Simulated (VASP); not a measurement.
# W2Cl3 (P1) in VASP: single point with PBE

Aim: the single point of W2Cl3 with PBE.

All numbers are computed with VASP 6.6.1; they aren't measurements. Logs are shortened: lines on timing, memory, paths and dates and some standing lists are left out, and cuts for length are marked.

## 1. The cell of the first run

The typed cell holds 10 atoms: a = 3.219 Å, b = 5.346 Å, c = 12.401 Å, α = 95.21°, β = 84.27°, γ = 89.99°.

## 2. Single point, PBE

INCAR

```
PREC = Accurate
ENCUT = 500
EDIFF = 1E-6
ISMEAR = 0
SIGMA = 0.2
LREAL = False
LASPH = True
NELM = 120
ALGO = Normal
ISIF = 2
LWAVE = False
LCHARG = True
GGA = PE
LELF = True
LVHAR = True
NBANDS = 60
GGA_COMPAT = False
```

KPOINTS

```
Automatic mesh
0
Gamma
  8 4 2
```

POSCAR

```
W2Cl3
1.0
    3.2148864790      0.0029828684      0.1654712920
    0.0086024299      5.3404606906     -0.2538415241
    0.6031981527     -0.5408563220     12.3748573049
W Cl
4 6
Direct
   -0.0286500739      0.3459702566      0.5773138175
    0.4713857223      0.8458100481      0.5773728186
    0.5309364300      0.1538845499      0.4226158737
    1.0308920221      0.6540153387      0.4225884577
    0.4154177810      0.2114161635      0.7219466063
    0.9159547963      0.7110902025      0.7218502751
    0.0868144927      0.2884425899      0.2779838557
    0.5863486709      0.7887437741      0.2781096480
    0.7446297975      0.0379777453      0.0007838636
    0.7462703612      0.4626493313     -0.0005652163
```

Potentials or basis: VASP PAW PBE potentials, release 64 (W_sv, Cl).

On the command line:

```sh
> cat potpaw_PBE.64/W_sv/POTCAR potpaw_PBE.64/Cl/POTCAR > POTCAR
> mpirun -np 1 vasp_std > vasp.out
```

OUTCAR:

```text
PREC = Accurate
   ENCUT = 500
   EDIFF = 1E-6
   ISMEAR = 0
   LREAL = False
   LASPH = True
   NELM = 120
   ISIF = 2
   GGA = PE

 ion  position               nearest neighbor table
   1  0.971  0.346  0.577-   6 2.52   5 2.55   5 2.56   3 2.63   3 2.63   4 2.63   2 3.12   2 3.12
                             2 3.12   2 3.12
   2  0.471  0.846  0.577-   5 2.52   6 2.55   6 2.55   4 2.63   4 2.63   3 2.63   1 3.12   1 3.12
                             1 3.12   1 3.12
   3  0.531  0.154  0.423-   8 2.52   7 2.55   7 2.56   1 2.63   1 2.63   2 2.63   4 3.12   4 3.12
                             4 3.12   4 3.12
   4  0.031  0.654  0.423-   7 2.52   8 2.55   8 2.55   2 2.63   1 2.63   2 2.63   3 3.12   3 3.12
                             3 3.12   3 3.12
   5  0.415  0.211  0.722-   2 2.52   1 2.55   1 2.56
   6  0.916  0.711  0.722-   1 2.52   2 2.55   2 2.55
   7  0.087  0.288  0.278-   4 2.52   3 2.55   3 2.56
   8  0.586  0.789  0.278-   3 2.52   4 2.55   4 2.55
   9  0.745  0.038  0.001-  10 2.27
  10  0.746  0.463  0.999-   9 2.27

  LATTYP: Found a triclinic cell.
 ALAT       =    13.3904395047
 B/A-ratio  =     0.2404061103
 C/A-ratio  =     0.3992771838
 COS(alpha) =     0.0000919313
 COS(beta)  =     0.0841945297
 COS(gamma) =     0.3883585622

  Lattice vectors:

 A1 = (  -5.8265748053,  -0.5468220588,  12.0439147209)
 A2 = (  -3.2148864790,  -0.0029828684,  -0.1654712920)
 A3 = (  -0.0086024299,  -5.3404606906,   0.2538415241)

Analysis of symmetry for initial positions (statically):
=====================================================================
 Subroutine PRICEL returns:
 Original cell was already a primitive cell.

 Routine SETGRP: Setting up the symmetry group for a
 triclinic supercell.

 Subroutine GETGRP returns: Found  1 space group operations
 (whereof  1 operations were pure point group operations)
 out of a pool of  2 trial point group operations.

The static configuration has the point symmetry C_1 .

Analysis of symmetry for dynamics (positions and initial velocities):
=====================================================================
 Subroutine PRICEL returns:
 Original cell was already a primitive cell.

 Routine SETGRP: Setting up the symmetry group for a
 triclinic supercell.

 Subroutine GETGRP returns: Found  1 space group operations
 (whereof  1 operations were pure point group operations)
 out of a pool of  2 trial point group operations.

The dynamic configuration has the point symmetry C_1 .

 Subroutine INISYM returns: Found  1 space group operations
 (whereof  1 operations are pure point group operations),
 and found     1 'primitive' translations

----------------------------------------------------------------------------------------

                                     Primitive cell

  volume of cell :     211.4877

  direct lattice vectors                    reciprocal lattice vectors
     3.214886479  0.002982868  0.165471292     0.311839235 -0.001227356 -0.015253887
     0.008602430  5.340460691 -0.253841524    -0.000597712  0.187641923  0.008230225
     0.603198153 -0.540856322 12.374857305    -0.004182041  0.003865451  0.081181805

  length of vectors
     3.219143476  5.346496975 12.401349398     0.312214503  0.187823282  0.081381304

  position of ions in fractional coordinates (direct lattice)
     0.971349926  0.345970257  0.577313817
     0.471385722  0.845810048  0.577372819
     0.530936430  0.153884550  0.422615874
     0.030892022  0.654015339  0.422588458
     0.415417781  0.211416163  0.721946606
     0.915954796  0.711090203  0.721850275
     0.086814493  0.288442590  0.277983856
     0.586348671  0.788743774  0.278109648
     0.744629797  0.037977745  0.000783864
     0.746270361  0.462649331  0.999434784

  ion indices of the primitive-cell ions
   primitive index   ion index
                 1           1
                 2           2
                 3           3
                 4           4
                 5           5
                 6           6
                 7           7
                 8           8
                 9           9
                10          10

----------------------------------------------------------------------------------------

 KPOINTS: Automatic mesh

Automatic generation of k-mesh.
 Grid dimensions read from file:
 generate k-points for:    8    4    2

 Generating k-lattice:

  Cartesian coordinates                     Fractional coordinates (reciprocal lattice)
     0.038979904 -0.000153419 -0.001906736     0.125000000  0.000000000  0.000000000
    -0.000149428  0.046910481  0.002057556     0.000000000  0.250000000 -0.000000000
    -0.002091021  0.001932725  0.040590903    -0.000000000  0.000000000  0.500000000

  Length of vectors
     0.039026813  0.046955820  0.040690652

  Shift w.r.t. Gamma in fractional coordinates (k-lattice)
     0.000000000  0.000000000  0.000000000

 Subroutine IBZKPT returns following result:
 ===========================================

 Found     36 irreducible k-points:

 Following reciprocal coordinates:
            Coordinates               Weight
  0.000000  0.000000  0.000000      1.000000
  0.125000 -0.000000  0.000000      2.000000
  0.250000 -0.000000  0.000000      2.000000
  0.375000  0.000000  0.000000      2.000000
  0.500000 -0.000000  0.000000      1.000000
  0.000000  0.250000 -0.000000      2.000000
[... 16 lines left out ...]
  0.500000  0.000000  0.500000      1.000000
  0.000000  0.250000  0.500000      2.000000
 [... further k-points ...]
   k-points           NKPTS =     36   k-points in BZ     NKDIM =     36   number of bands    NBANDS=     60
   number of dos      NEDOS =    301   number of ions     NIONS =     10
   total plane-waves  NPLWV =  86400
   dimension x,y,z NGX =    24 NGY =   40 NGZ =   90
   dimension x,y,z NGXF=    48 NGYF=   80 NGZF=  180
   ions per type =               4   6
   NGX,Y,Z   is equivalent  to a cutoff of  12.39, 12.44, 12.06 a.u.
   NGXF,Y,Z  is equivalent  to a cutoff of  24.79, 24.88, 24.13 a.u.
 SYSTEM =  unknown system
   PREC   = accura    normal or accurate (medium, high low for compatibility)
   ISTART =      0    job   : 0-new  1-cont  2-samecut
   ICHARG =      2    charge: 1-file 2-atom 10-const
   ISPIN  =      1    spin polarized calculation?
   LNONCOLLINEAR =      F non collinear calculations
   LSORBIT =      F    spin-orbit coupling
   LASPH  =      T    aspherical Exc in radial PAW
   ENCUT  =  500.0 eV  36.75 Ry    6.06 a.u.   5.87  9.75 22.61*2*pi/ulx,y,z
   NELM   =    120;   NELMIN=  2; NELMDL= -5     # of ELM steps
   EDIFF  = 0.1E-05   stopping-criterion for ELM
   LREAL  =      F    real-space projection
   EDIFFG = 0.1E-04   stopping-criterion for IOM
   NSW    =      0    number of steps for IOM
   IBRION =     -1    ionic relax: 0-MD 1-quasi-New 2-CG
   NFREE  =      0    steps in history (QN), initial steepest desc. (CG)
   ISIF   =      2    stress and relaxation
   ISYM   =      2    0-nonsym 1-usesym 2-fastsym
   POTIM  = 0.5000    time-step for ionic-motion
   TEBEG  =    0.0;   TEEND  =   0.0 temperature during run
   PSTRESS=    0.0 pullay stress
   NELECT =      98.0000    total number of electrons
   NUPDOWN=      -1.0000    fix difference up-down
   EMIN   =  10.00;   EMAX   =-10.00  energy-range for DOS
   EFERMI =   0.00;   METHOD = LEGACY
   ISMEAR =     0;   SIGMA  =   0.20  broadening in eV -4-tet -1-fermi 0-gaus
   EFERMI_NEDOS =   21; number of points for ismear=-14 and -15
   IALGO  =     38    algorithm
   IMIX   =      4    mixing-type and parameters
     AMIX     =   0.40;   BMIX     =  1.00
     AMIX_MAG =   1.60;   BMIX_MAG =  1.00
  volume/ion in A,a.u.               =      21.15       142.72
  Fermi-wavevector in a.u.,A,eV,Ry     =   1.266840  2.393981 21.835775  1.604884
  Thomas-Fermi vector in A             =   2.400020
   LORBIT       =      0    0 simple, 1 ext, 2 COOP (PROOUT), +10 PAW based schemes
   GGA     = PE    functional components
   LHFCALC =     F    Hartree Fock is set to
   AEXX    =    0.0000 exact exchange contribution
   IVDW    =     0    specifies the selected vdW correction
   LEPSILON=     F    determine dielectric tensor
   LRPA    =     F    only Hartree local field effects (RPA)
 non-spin polarized calculation
 Gauss-broadening in eV      SIGMA  =   0.20
  energy-cutoff  :      500.00
  volume of cell :      211.49
 maximum number of plane-waves:      5396
   NGX = 11   NGY = 19   NGZ = 45

 number of electron      98.0000022 magnetization

 Free energy of the ion-electron system (eV)
  ---------------------------------------------------
  ext. energy  EPLUGINS =         0.00000000
  ---------------------------------------------------
  free energy    TOTEN  =       -64.53481221 eV

  energy without entropy =      -64.45935835  energy(sigma->0) =      -64.49708528

 E-fermi :   5.0697     XC(G=0): -10.0237

 val. band max:        5.0681252486   @ k =   0.5000   0.2500   0.0000
 cond. band min:       5.1010814531   @ k =  -0.3750   0.2500  -0.0000
 fundamental gap:      0.0329562045
 Fermi energy:         5.0697263903

 k-point     1 :       0.0000    0.0000    0.0000
  band No.  band energies     occupation
      1     -69.1787      2.00000
      2     -69.1113      2.00000
      3     -69.0651      2.00000
      4     -69.0399      2.00000
      5     -33.7812      2.00000
      6     -33.7792      2.00000
[... 52 lines left out ...]
     59       8.0027      0.00000
     60       8.4049      0.00000

 k-point     2 :       0.1250   -0.0000    0.0000
  band No.  band energies     occupation
      1     -69.1734      2.00000
      2     -69.1075      2.00000
      3     -69.0684      2.00000
      4     -69.0416      2.00000
      5     -33.7729      2.00000
      6     -33.7615      2.00000
[... 1375 lines left out ...]
     59       8.6857      0.00000
     60       8.6901      0.00000

 k-point    24 :       0.0000    0.2500    0.5000
  band No.  band energies     occupation
      1     -69.1709      2.00000
      2     -69.1253      2.00000
      3     -69.0572      2.00000
      4     -69.0415      2.00000
      5     -33.7668      2.00000
      6     -33.7546      2.00000
[... 52 lines left out ...]
     59       8.0769      0.00000
     60       8.1590      0.00000

 [... further k-points ...]

------------------------ aborting loop because EDIFF is reached ----------------------------------------

  FORCE on cell =-STRESS in cart. coord.  units (eV):
  Direction    XX          YY          ZZ          XY          YZ          ZX
  --------------------------------------------------------------------------------------
  -------------------------------------------------------------------------------------
  Total        0.0677497     -0.0057016      0.2098261     -0.0046272     -0.0098184      0.0113853
  in kB        0.5132549     -0.0431941      1.5895895     -0.0350546     -0.0743820      0.0862521
  external PRESSURE =       0.6865501 kB  Pullay stress =       0.0000000 kB

 VOLUME and BASIS-vectors are now :
 -----------------------------------------------------------------------------
  energy-cutoff  :      500.00
  volume of cell :      211.49
      direct lattice vectors                 reciprocal lattice vectors
     3.214886479  0.002982868  0.165471292     0.311839235 -0.001227356 -0.015253887
     0.008602430  5.340460691 -0.253841524    -0.000597712  0.187641923  0.008230225
     0.603198153 -0.540856322 12.374857305    -0.004182041  0.003865451  0.081181805

 POSITION                                       TOTAL-FORCE (eV/Angst)
 -----------------------------------------------------------------------------------
      3.47399      1.53829      7.21709        -0.000971     -0.007262      0.004461
      1.87100      4.20615      7.00821        -0.000325      0.004380     -0.013097
      1.96315      0.59482      5.27860         0.000232      0.006599     -0.002743
      0.35985      3.26428      5.06857         0.000601     -0.003417      0.011575
      1.77282      0.73983      8.94906        -0.000904     -0.005438      0.031230
      3.38623      3.40986      8.90385        -0.002820      0.003726      0.032624
      0.44926      1.39033      3.38116         0.000939      0.004517     -0.030797
      2.05958      4.06359      3.33838         0.002767     -0.002890     -0.032454
      2.39470      0.20462      0.12327         0.000574      0.046691     -0.005154
      3.00601      1.93244     12.37391        -0.000093     -0.046905      0.004354
 -----------------------------------------------------------------------------------
    total drift:                               -0.000175      0.000017     -0.000227

  FREE ENERGIE OF THE ION-ELECTRON SYSTEM (eV)
  ---------------------------------------------------
  free  energy   TOTEN  =       -64.5348122128 eV

  energy  without entropy=      -64.4593583534  energy(sigma->0) =      -64.49708528
```

Run time: 9 min. Hardware: 1 thread of Oxide Virtual Turin-like, shared host; peak memory 0.43 GiB.

What came out:

```
Free energy            : -64.5348 eV
Pressure               : 0.1 GPa
Largest force          : 0.047 eV/Å
Band gap on the k mesh : zero (bands 49 and 50 overlap by 0.68 eV)
```

Forces in eV/Å, atoms in the order of the input:
```
W   -0.001 -0.007  0.004
W    0.000  0.004 -0.013
W    0.000  0.007 -0.003
W    0.001 -0.003  0.012
Cl  -0.001 -0.005  0.031
Cl  -0.003  0.004  0.033
Cl   0.001  0.005 -0.031
Cl   0.003 -0.003 -0.032
Cl   0.001  0.047 -0.005
Cl   0.000 -0.047  0.004
```

Stress tensor (GPa, compression positive):
```
 0.05  0.00  0.01
 0.00  0.00 -0.01
 0.01 -0.01  0.16
```

Caveat: spin-orbit coupling is left out, which moves the levels of the heavy elements.

The gap in the log of VASP goes by the Fermi energy; the results here count the filled bands.